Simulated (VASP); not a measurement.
# Si4BN3: single point with PBE

Si4BN3:

```
CELL_PARAMETERS angstrom
6.94690 0.00000 0.00000
-3.47345 6.01619 0.00000
0.00000 0.00000 3.87180
ATOMIC_POSITIONS crystal
Si 0.47472 0.52528 0.00000
Si 0.47472 0.94943 0.00000
Si 0.05057 0.52528 0.00000
Si 0.66667 0.33333 0.00000
B 0.66667 0.33333 0.50000
N 0.33333 0.66667 0.00000
N 0.33333 0.66667 0.50000
N 0.00000 0.00000 0.00000
```

The cell was generated, and may not be a known phase.

```yaml
Program: VASP 6.6.1
Task: single point
Functional: PBE
Potentials_or_basis: VASP PAW PBE potentials, release 64 (Si, B, N)
Cutoff: 600 eV
k_mesh: 3 × 3 × 4
Occupations: gaussian, width 0.2 eV
Spin: no spin polarisation
Dipole_correction: no
Further_INCAR_settings: ALGO = Normal; EDIFF = 1e-06; NBANDS = 27
```

The pressure is 0.2 GPa and the largest force is 0.008 eV/Å. The band gap on the k mesh is zero (bands 17 and 18 overlap by 0.74 eV).

Forces on the atoms (eV/Å):
```
Si  -0.007  0.004  0.000
Si   0.000 -0.008  0.000
Si   0.007  0.004  0.000
Si   0.000  0.000  0.000
B    0.000  0.000  0.000
N    0.000  0.000  0.000
N    0.000  0.000  0.000
N    0.000  0.000  0.000
```

Stress tensor (GPa, compression positive):
```
 0.51  0.00  0.00
 0.00  0.51  0.00
 0.00  0.00 -0.31
```

Levels at points of the mesh, in eV from the Fermi level:
```
           k point  band 13  band 14  band 15  band 16  band 17  band 18  band 19  band 20  band 21  band 22
(0.00, 0.00, 0.00)    -1.47    -0.62    -0.62    -0.17     0.28     1.01     1.01     1.74     1.74     1.85
(0.00, 0.00, 0.50)    -1.86    -0.98    -0.98    -0.65    -0.65    -0.45    -0.03     1.41     1.41     1.77
```

Wall time 55 s on 1 thread of Intel Xeon 8481C (shared host), peak memory 0.32 GiB.

Caveat: the k points lie up to 0.41 Å⁻¹ apart, too coarse for converged energies and pressures of a metal.
